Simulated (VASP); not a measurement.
# AlCu3 (Fm-3m) in VASP: further runs

AlCu3 is run at these levels: LDA; tasks: single point.

Everything below comes from runs of VASP 6.6.1. Logs are shortened: lines on timing, memory, paths and dates and some standing lists are left out, and cuts for length are marked.

## 1. The cell of the first run

It takes space group Fm-3m (No. 225, cubic). Conventional cell: a = 5.918 Å, b = 5.918 Å, c = 5.918 Å, α = 90.00°, β = 90.00°, γ = 90.00°. Al (site symmetry m-3m) has 14 Cu at 2.56 to 2.96 Å within 3.4 Å. Cu (site symmetry m-3m) has 8 Cu at 2.56 Å and 6 Al at 2.96 Å within 3.4 Å. Within 3.4 Å of Cu (site symmetry -43m) lie 4 Al at 2.56 Å and 10 Cu at 2.56 to 2.96 Å.

## 2. Single point, LDA (12.96 Å³/atom)

Input file INCAR:

```
SYSTEM = AlCu3
ALGO = Fast
EDIFF = 1E-6
ENCUT = 520
ISIF = 2
ISMEAR = 0
LASPH = .True.
LCHARG = .False.
LREAL = .False.
LWAVE = .False.
NBANDS = 26
NELM = 100
PREC = Accurate
SIGMA = 0.15
```

Input file KPOINTS:

```
k-points
0
Gamma
  14 14 14
  0 0 0
```

Input file POSCAR:

```
AlCu3
1.0
    0.0000000000      2.9590738520      2.9590738520
    2.9590738520      0.0000000000      2.9590738520
    2.9590738520      2.9590738520      0.0000000000
Al Cu
1 3
Direct
    0.0000000000      0.0000000000      0.0000000000
    0.5000000000      0.5000000000      0.5000000000
    0.2500000000      0.2500000000      0.2500000000
    0.7500000000      0.7500000000      0.7500000000
```

Potentials or basis: VASP PAW LDA potentials, release 64 (Al, Cu).

The run is started by

```bash
> cat potpaw_LDA.64/Al/POTCAR potpaw_LDA.64/Cu/POTCAR > POTCAR
> mpirun -np 1 vasp_std > vasp.out
```

OUTCAR:

```text
SYSTEM = AlCu3
   EDIFF = 1E-6
   ENCUT = 520
   ISIF = 2
   ISMEAR = 0
   LASPH = .True.
   LREAL = .False.
   NELM = 100
   PREC = Accurate

 ion  position               nearest neighbor table
   1  0.000  0.000  0.000-   4 2.56   4 2.56   4 2.56   3 2.56   4 2.56   3 2.56   3 2.56   3 2.56
                             2 2.96   2 2.96   2 2.96   2 2.96   2 2.96   2 2.96
   2  0.500  0.500  0.500-   3 2.56   3 2.56   3 2.56   3 2.56   4 2.56   4 2.56   4 2.56   4 2.56
                             1 2.96   1 2.96   1 2.96   1 2.96   1 2.96   1 2.96
   3  0.250  0.250  0.250-   1 2.56   1 2.56   1 2.56   1 2.56   2 2.56   2 2.56   2 2.56   2 2.56

   4  0.750  0.750  0.750-   2 2.56   2 2.56   2 2.56   1 2.56   2 2.56   1 2.56   1 2.56   1 2.56

  LATTYP: Found a face centered cubic cell.
 ALAT       =     5.9181477040

  Lattice vectors:

 A1 = (   0.0000000000,   2.9590738520,   2.9590738520)
 A2 = (   2.9590738520,   0.0000000000,   2.9590738520)
 A3 = (   2.9590738520,   2.9590738520,   0.0000000000)

Analysis of symmetry for initial positions (statically):
=====================================================================
 Subroutine PRICEL returns:
 Original cell was already a primitive cell.

 Routine SETGRP: Setting up the symmetry group for a
 face centered cubic supercell.

 Subroutine GETGRP returns: Found 48 space group operations
 (whereof 48 operations were pure point group operations)
 out of a pool of 48 trial point group operations.

The static configuration has the point symmetry O_h .

Analysis of symmetry for dynamics (positions and initial velocities):
=====================================================================
 Subroutine PRICEL returns:
 Original cell was already a primitive cell.

 Routine SETGRP: Setting up the symmetry group for a
 face centered cubic supercell.

 Subroutine GETGRP returns: Found 48 space group operations
 (whereof 48 operations were pure point group operations)
 out of a pool of 48 trial point group operations.

The dynamic configuration has the point symmetry O_h .

 Subroutine INISYM returns: Found 48 space group operations
 (whereof 48 operations are pure point group operations),
 and found     1 'primitive' translations

----------------------------------------------------------------------------------------

                                     Primitive cell

  volume of cell :      51.8200

  direct lattice vectors                    reciprocal lattice vectors
     0.000000000  2.959073852  2.959073852    -0.168971788  0.168971788  0.168971788
     2.959073852  0.000000000  2.959073852     0.168971788 -0.168971788  0.168971788
     2.959073852  2.959073852  0.000000000     0.168971788  0.168971788 -0.168971788

  length of vectors
     4.184762374  4.184762374  4.184762374     0.292667722  0.292667722  0.292667722

  position of ions in fractional coordinates (direct lattice)
     0.000000000  0.000000000  0.000000000
     0.500000000  0.500000000  0.500000000
     0.250000000  0.250000000  0.250000000
     0.750000000  0.750000000  0.750000000

  ion indices of the primitive-cell ions
   primitive index   ion index
                 1           1
                 2           2
                 3           3
                 4           4

----------------------------------------------------------------------------------------

 KPOINTS: k-points

Automatic generation of k-mesh.
 Grid dimensions read from file:
 generate k-points for:   14   14   14

 Generating k-lattice:

  Cartesian coordinates                     Fractional coordinates (reciprocal lattice)
    -0.012069413  0.012069413  0.012069413     0.071428571  0.000000000  0.000000000
     0.012069413 -0.012069413  0.012069413     0.000000000  0.071428571  0.000000000
     0.012069413  0.012069413 -0.012069413     0.000000000  0.000000000  0.071428571

  Length of vectors
     0.020904837  0.020904837  0.020904837

  Shift w.r.t. Gamma in fractional coordinates (k-lattice)
     0.000000000  0.000000000  0.000000000

 Subroutine IBZKPT returns following result:
 ===========================================

 Found    104 irreducible k-points:

 Following reciprocal coordinates:
            Coordinates               Weight
  0.000000  0.000000  0.000000      1.000000
  0.071429  0.000000  0.000000      8.000000
  0.142857  0.000000  0.000000      8.000000
  0.214286  0.000000  0.000000      8.000000
  0.285714  0.000000  0.000000      8.000000
  0.357143  0.000000  0.000000      8.000000
[... 16 lines left out ...]
  0.214286  0.142857  0.000000     24.000000
  0.285714  0.142857  0.000000     24.000000
 [... further k-points ...]
   k-points           NKPTS =    104   k-points in BZ     NKDIM =    104   number of bands    NBANDS=     26
   number of dos      NEDOS =    301   number of ions     NIONS =      4
   total plane-waves  NPLWV =  32768
   dimension x,y,z NGX =    32 NGY =   32 NGZ =   32
   dimension x,y,z NGXF=    64 NGYF=   64 NGZF=   64
   ions per type =               1   3
   NGX,Y,Z   is equivalent  to a cutoff of  12.71, 12.71, 12.71 a.u.
   NGXF,Y,Z  is equivalent  to a cutoff of  25.42, 25.42, 25.42 a.u.
 SYSTEM =  AlCu3
   PREC   = accura    normal or accurate (medium, high low for compatibility)
   ISTART =      0    job   : 0-new  1-cont  2-samecut
   ICHARG =      2    charge: 1-file 2-atom 10-const
   ISPIN  =      1    spin polarized calculation?
   LNONCOLLINEAR =      F non collinear calculations
   LSORBIT =      F    spin-orbit coupling
   LASPH  =      T    aspherical Exc in radial PAW
   ENCUT  =  520.0 eV  38.22 Ry    6.18 a.u.   7.78  7.78  7.78*2*pi/ulx,y,z
   NELM   =    100;   NELMIN=  2; NELMDL= -5     # of ELM steps
   EDIFF  = 0.1E-05   stopping-criterion for ELM
   LREAL  =      F    real-space projection
   EDIFFG = 0.1E-04   stopping-criterion for IOM
   NSW    =      0    number of steps for IOM
   IBRION =     -1    ionic relax: 0-MD 1-quasi-New 2-CG
   NFREE  =      0    steps in history (QN), initial steepest desc. (CG)
   ISIF   =      2    stress and relaxation
   ISYM   =      2    0-nonsym 1-usesym 2-fastsym
   POTIM  = 0.5000    time-step for ionic-motion
   TEBEG  =    0.0;   TEEND  =   0.0 temperature during run
   PSTRESS=    0.0 pullay stress
   NELECT =      36.0000    total number of electrons
   NUPDOWN=      -1.0000    fix difference up-down
   EMIN   =  10.00;   EMAX   =-10.00  energy-range for DOS
   EFERMI =   0.00;   METHOD = LEGACY
   ISMEAR =     0;   SIGMA  =   0.15  broadening in eV -4-tet -1-fermi 0-gaus
   EFERMI_NEDOS =   21; number of points for ismear=-14 and -15
   IALGO  =     68    algorithm
   IMIX   =      4    mixing-type and parameters
     AMIX     =   0.40;   BMIX     =  1.00
     AMIX_MAG =   1.60;   BMIX_MAG =  1.00
  volume/ion in A,a.u.               =      12.96        87.42
  Fermi-wavevector in a.u.,A,eV,Ry     =   1.449917  2.739946 28.602981  2.102260
  Thomas-Fermi vector in A             =   2.567589
   LORBIT       =      0    0 simple, 1 ext, 2 COOP (PROOUT), +10 PAW based schemes
   GGA     = CA    functional components
   LHFCALC =     F    Hartree Fock is set to
   AEXX    =    0.0000 exact exchange contribution
   IVDW    =     0    specifies the selected vdW correction
   LEPSILON=     F    determine dielectric tensor
   LRPA    =     F    only Hartree local field effects (RPA)
 non-spin polarized calculation
 RMM-DIIS sequential band-by-band and
 Gauss-broadening in eV      SIGMA  =   0.15
  energy-cutoff  :      520.00
  volume of cell :       51.82
 maximum number of plane-waves:      1416
   NGX = 15   NGY = 15   NGZ = 15

 number of electron      35.9999970 magnetization

 Free energy of the ion-electron system (eV)
  ---------------------------------------------------
  ext. energy  EPLUGINS =         0.00000000
  ---------------------------------------------------
  free energy    TOTEN  =       -18.80137218 eV

  energy without entropy =      -18.78832350  energy(sigma->0) =      -18.79484784

 E-fermi :   7.6031     XC(G=0): -12.2534

 val. band max:        7.5978463212   @ k =   0.4286   0.2143   0.0714
 cond. band min:       7.6177503223   @ k =   0.5000   0.2143   0.0714
 fundamental gap:      0.0199040011
 Fermi energy:         7.6030627988

 k-point     1 :       0.0000    0.0000    0.0000
  band No.  band energies     occupation
      1      -2.4803      2.00000
      2       3.1787      2.00000
      3       3.1787      2.00000
      4       3.2274      2.00000
      5       3.2274      2.00000
      6       3.2274      2.00000
[... 18 lines left out ...]
     25      14.0970      0.00000
     26      14.0970      0.00000

 k-point     2 :       0.0714    0.0000    0.0000
  band No.  band energies     occupation
      1      -2.4132      2.00000
      2       3.1495      2.00000
      3       3.1495      2.00000
      4       3.1993      2.00000
      5       3.2845      2.00000
      6       3.2845      2.00000
[... 18 lines left out ...]
     25      13.8949      0.00000
     26      13.8965      0.00000

 k-point     3 :       0.1429    0.0000    0.0000
  band No.  band energies     occupation
      1      -2.2126      2.00000
      2       3.1182      2.00000
      3       3.1333      2.00000
      4       3.1333      2.00000
      5       3.3802      2.00000
      6       3.3802      2.00000
[... 18 lines left out ...]
     25      13.6889      0.00000
     26      13.8947      0.00000

 k-point     4 :       0.2143    0.0000    0.0000
  band No.  band energies     occupation
      1      -1.8819      2.00000
      2       2.9687      2.00000
      3       3.1457      2.00000
      4       3.1457      2.00000
      5       3.4873      2.00000
      6       3.4873      2.00000
[... 18 lines left out ...]
     25      14.1061      0.00000
     26      14.5016      0.00000
[... 496 lines left out ...]
      1      -2.1238      2.00000
      2       2.9017      2.00000
      3       3.2729      2.00000
      4       3.3268      2.00000
      5       3.3268      2.00000
      6       3.3536      2.00000
[... 18 lines left out ...]
     25      15.2537      0.00000
     26      15.2706      0.00000

 k-point    23 :       0.2143    0.1429    0.0000
  band No.  band energies     occupation
      1      -1.8816      2.00000
      2       2.8001      2.00000
      3       3.2959      2.00000
      4       3.3079      2.00000
      5       3.4134      2.00000
      6       3.4517      2.00000
[... 18 lines left out ...]
     25      15.4555      0.00000
     26      15.6784      0.00000

 k-point    24 :       0.2857    0.1429    0.0000
  band No.  band energies     occupation
      1      -1.5126      2.00000
      2       2.6798      2.00000
      3       3.2648      2.00000
      4       3.3249      2.00000
      5       3.5123      2.00000
      6       3.5599      2.00000
[... 18 lines left out ...]
     25      16.1661      0.00000
     26      16.1949      0.00000

 [... further k-points ...]
[... 5 lines left out ...]
  --------------------------------------------------------------------------------------
  -------------------------------------------------------------------------------------
  Total       -4.3920227     -4.3920227     -4.3920227     -0.0000000     -0.0000000      0.0000000
  in kB     -135.7931136   -135.7931136   -135.7931136     -0.0000000     -0.0000000      0.0000000
  external PRESSURE =    -135.7931136 kB  Pullay stress =       0.0000000 kB

 VOLUME and BASIS-vectors are now :
 -----------------------------------------------------------------------------
  energy-cutoff  :      520.00
  volume of cell :       51.82
      direct lattice vectors                 reciprocal lattice vectors
     0.000000000  2.959073852  2.959073852    -0.168971788  0.168971788  0.168971788
     2.959073852  0.000000000  2.959073852     0.168971788 -0.168971788  0.168971788
     2.959073852  2.959073852  0.000000000     0.168971788  0.168971788 -0.168971788

 POSITION                                       TOTAL-FORCE (eV/Angst)
 -----------------------------------------------------------------------------------
      0.00000      0.00000      0.00000        -0.000000     -0.000000     -0.000000
      2.95907      2.95907      2.95907        -0.000000     -0.000000     -0.000000
      1.47954      1.47954      1.47954        -0.000000     -0.000000      0.000000
      4.43861      4.43861      4.43861         0.000000      0.000000      0.000000
 -----------------------------------------------------------------------------------
    total drift:                               -0.000000     -0.000000      0.000000

  FREE ENERGIE OF THE ION-ELECTRON SYSTEM (eV)
  ---------------------------------------------------
  free  energy   TOTEN  =       -18.8013721841 eV

  energy  without entropy=      -18.7883234993  energy(sigma->0) =      -18.79484784
```

Wall time 3 min (1 thread of AMD EPYC 7R13 (Zen 3), shared host); peak memory 0.2 GiB.

What came out:

* Free energy: -18.8014 eV
* Pressure: -13.6 GPa
* Band gap on the k mesh: zero (bands 18 and 19 overlap by 5.62 eV)

Caveat: the cell stands under tension.

(Continued in part 2 of 2.)

The gap in the log of VASP goes by the Fermi energy; the results here count the filled bands.